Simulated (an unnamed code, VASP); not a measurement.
**Two plane-wave programs on Ge**

```
CELL_PARAMETERS angstrom
3.99286 2.30528 3.17070
-3.99286 2.30528 3.17070
0.00000 -4.61055 3.17070
ATOMIC_POSITIONS crystal
Ge 0.75126 0.82003 0.38824
Ge 0.38824 0.75126 0.82003
Ge 0.82003 0.38824 0.75126
Ge 0.61176 0.17997 0.24874
Ge 0.17997 0.24874 0.61176
Ge 0.24874 0.61176 0.17997
Ge 0.14605 0.85395 0.50000
Ge 0.50000 0.14605 0.85395
Ge 0.85395 0.50000 0.14605
```

Alike in both runs: task relaxation of cell and atoms; functional PBE; k mesh 3 × 3 × 3; occupations gaussian, width 0.1 eV; no spin polarisation.

|  | VASP | unnamed code |
| --- | --- | --- |
| version | VASP 6.6.1 | unnamed code |
| potentials or method | VASP PAW PBE potentials, release 64 (Ge_d) | scalar-relativistic, plane waves, PAW |
| plane-wave cutoff (eV) | 600 | 420 |
| valence electrons in the cell | 126 | 126 |

|  | VASP | unnamed code | unnamed code less VASP |
| --- | --- | --- | --- |
| gap on the k mesh at the Fermi level, each at its own relaxed structure (eV) | none | none | - |
| relaxed volume (Å³/atom) | 23.41 | 23.51 | +0.098 |
| relaxed length of the cell vector where the two differ most in proportion (Å) | 5.977 | 5.987 | +0.0095 |

A gap of «none» marks a metal or a gap that the smearing closes.

The k mesh is coarse, so the values compare programs but aren't converged. Noted on VASP's run: the volume moved by over 15 %.

How long it took:

|  | VASP | unnamed code |
| --- | --- | --- |
| wall time | not given | 130 s |
| run on | 1 core | 1 thread |
| processor | Intel Xeon 6975P-C (Granite Rapids) | Arm Neoverse V1 |
| launch command | `mpirun -np 1 vasp_std > vasp.out` | `dft run input.yaml --threads 1 --pin off --max-ram 2560MiB --backend cpu --events-out ev --progress --plain --runs-dir out` |

Each run was timed once on a host shared with other jobs, which can slow it. The unnamed code's time covers its whole relaxation, of 11 steps. The unnamed code was a development build.
